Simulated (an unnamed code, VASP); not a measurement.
**One calculation of SiNi, two programs**

```
Ni Si
1.0
     2.94277    0.00000    0.00000
     0.00000    3.28033    0.00000
     0.00000    0.00000    4.67745
Ni Si
2 2
Direct
  0.50000 0.50000 0.34250
  0.00000 0.00000 0.65750
  0.50000 0.50000 0.84314
  0.00000 0.00000 0.15686
```

Alike in both runs: functional r2SCAN; k mesh 9 × 8 × 6; occupations fermi-dirac, width 0.05 eV; collinear spin; Hubbard terms Ni d U = 4.0 eV.

```csv
,VASP,unnamed code
version,VASP 6.6.1,unnamed code
potentials or method,"VASP PAW PBE potentials, release 64 (Ni, Si)",unnamed-code PAW
plane-wave cutoff (eV),660,500
valence electrons in the cell,28,44
task,single point,band structure
```

The unnamed code gave:

| Property | Result |
| --- | --- |
| gap on the k mesh at the Fermi level (eV) | none |
| pressure (GPa) | -0.4 |
| traceless stress, the component that is largest in VASP (GPa) | -0.73 |
| rms of the force components (eV/Å) | 0.032 |
| net moment per atom (μB) | 0.00 |

Task: What did VASP give for the same quantities?

Result: gap on the k mesh at the Fermi level (eV): none; pressure (GPa): -5.9; traceless stress, the component that is largest in VASP (GPa): -1.35; rms of the force components (eV/Å): 0.096; net moment per atom (μB): 0.00.

VASP's potentials were made for PBE, not for r2SCAN. The programs project onto different local orbitals, so the same U acts differently, and such runs can settle in different states. Atom by atom the forces differ by 0.076 eV/Å (rms over components). A gap of «none» marks a metal or a gap that the smearing closes. VASP's potentials hold 28 valence electrons a cell and the unnamed code's 44, so a difference there can come from the potentials and not from the codes.

Noted on the unnamed code's run: the magnetic or orbital state may not be the lowest.

Cost of the runs:

|  | VASP | unnamed code |
| --- | --- | --- |
| wall time | not given | 68 s |
| run on | 1 core | 2 threads |
| processor | AMD EPYC 9R45 (Zen 5) | Arm Neoverse V1 |
| launch command | `mpirun -np 1 vasp_std > vasp.out` | `dft run input.yaml --threads 2 --pin off --max-ram 5632MiB --backend cpu --events-out ev --progress --plain --runs-dir out` |

Each time is that of a single run on a shared host, so it is rough. A run may also have computed things that aren't shown. The unnamed code was a development build. These times show the scale of the cost.
